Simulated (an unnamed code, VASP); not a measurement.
CsCl: VASP beside the unnamed code

File INCAR:

```
SYSTEM = CsCl
PREC = Accurate ; ENCUT = 400
EDIFF = 1E-8 ; ISMEAR = -1
SIGMA = 0.02 ; LREAL = .False.
LASPH = .True. ; NELM = 120
ALGO = Normal ; ISIF = 2
LWAVE = .False. ; LCHARG = .False.
GGA = CA ; LEFG = .True.
NBANDS = 15 ; GGA_COMPAT = .False.
```

KPOINTS

```
Automatic mesh
0
Gamma
  6 6 6
  0 0 0
```

POSCAR

```
CsCl
1.0
    0.0000000000      3.5802000000      3.5100000000
    3.5802000000      0.0000000000      3.5100000000
    3.5802000000      3.5802000000      0.0000000000
Cs Cl
1 1
Direct
    0.0000000000      0.0000000000      0.0000000000
    0.5000000000      0.5000000000      0.5000000000
```

Input for the unnamed code:

```yaml
crystal:
  lattice:
    - [0.0, 3.5802, 3.51]
    - [3.5802, 0.0, 3.51]
    - [3.5802, 3.5802, 0.0]
  atoms:
    - { symbol: Cs, position: [0.0, 0.0, 0.0] }
    - { symbol: Cl, position: [0.5, 0.5, 0.5] }
kpoints:
  mp_grid: { grid: [6, 6, 6] }
scf:
  occupations: { method: fermi_dirac, width: 0.02 }
hamiltonian:
  xc: lda
  pseudopotentials: { kind: all_electron, datasets: crystal }
output:
  forces: true
  stress: true
  eigenvalues: true
  efg: { contact_densities: true }
```

Change from the starting cell: equal xx and yy strain of +2 %, crystal datasets.

Alike in both runs: task electric field gradients; functional LDA; k mesh 6 × 6 × 6; occupations fermi-dirac, width 0.02 eV; no spin polarisation.

|  | VASP | unnamed code |
| --- | --- | --- |
| version | VASP 6.6.1 | unnamed code |
| potentials or method | VASP PAW LDA potentials, release 64 (Cs_sv, Cl), cutoff 400 eV | all-electron PAW with datasets made for the crystal, scalar-relativistic |

The unnamed code gave:

```
gap on the k mesh at the Fermi level (eV)                     : 4.35
pressure (GPa)                                                : -2.0
traceless stress, the component that is largest in VASP (GPa) : 0.19
size of Vzz on the site where it differs most (V/Å²)          : 12.9
```

Question: Which values does VASP return?

Answer: gap on the k mesh at the Fermi level (eV): 4.35; pressure (GPa): -2.0; traceless stress, the component that is largest in VASP (GPa): 0.20; size of Vzz on the site where it differs most (V/Å²): 12.5.

LDA's correlation is that of Perdew and Zunger in VASP and of Perdew and Wang (1992) in the unnamed code. The unnamed code ran all-electron here, and VASP with PAW potentials.

Neither program's run includes spin-orbit coupling.

Run times:

- unnamed code: 4.4 s of wall time on 1 thread of an Arm Neoverse V2, started by `dft run input.yaml --threads 1 --pin off --max-ram 3072MiB --backend cpu --events-out ev --progress --plain --runs-dir out`.

Each time is that of a single run on a shared host, so it is rough. A time includes anything else that the run computed. The unnamed code was a development build. These times show the scale of the cost.
